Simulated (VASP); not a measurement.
Wanted: the native input for a VASP 6.6.1 run.

```
Task                   : single point
Functional             : LDA
Potentials or basis    : VASP PAW LDA potentials, release 64 (La)
Cutoff                 : 520 eV
k mesh                 : 10 × 10 × 3
Occupations            : methfessel-paxton, width 0.6 eV
Spin                   : no spin polarisation
Dipole correction      : no
Further INCAR settings : ALGO = Normal; EDIFF = 1e-07; NBANDS = 30
```

The structure of La lies in POSCAR:

```
La
1.0
    3.5996230182      0.0000000000      0.0000000000
   -1.7998115091      3.1173649778      0.0000000000
    0.0000000000      0.0000000000     11.5524372057
La
4
Direct
    0.0000000000      1.0000000000      0.0000000000
    1.0000000000      1.0000000000      0.5000000000
    0.3333333333      0.6666666667      0.7500000000
    0.6666666667      0.3333333333      0.2500000000
```

One way to write it, as run:

INCAR

```
SYSTEM = La
PREC     = Accurate       ! precision mode
ENCUT    = 520            ! plane-wave cutoff, eV
EDIFF    = 1E-7           ! SCF threshold, eV
ISMEAR   = 1              ! smearing method
SIGMA    = 0.6            ! smearing width, eV
LREAL    = .FALSE.        ! projectors in reciprocal space
LASPH    = .TRUE.         ! aspherical terms in the spheres
NELM     = 60             ! most SCF steps
ALGO     = Normal         ! electronic algorithm
ISIF     = 2              ! what is computed and relaxed
LWAVE    = .FALSE.        ! write WAVECAR
LCHARG   = .FALSE.        ! write CHGCAR
GGA      = CA             ! functional
NBANDS   = 30             ! bands
```

KPOINTS

```
Automatic mesh
0
G
  10 10 3
  0 0 0
```

Potentials or basis: VASP PAW LDA potentials, release 64 (La).

Launch:

```sh
$ cat potpaw_LDA.64/La/POTCAR > POTCAR
$ mpirun -np 1 vasp_std > vasp.out
```

Results of the run:

* Pressure: -0.2 GPa
* Band gap on the k mesh: zero (bands 22 and 23 overlap by 1.11 eV)

Caveat: so wide a smearing shifts energies and pressures; spin-orbit coupling is left out, which moves the levels of the heavy elements.

Wall time 8.3 min on 1 thread of Intel Xeon 8259CL (shared host), peak memory 0.27 GiB.
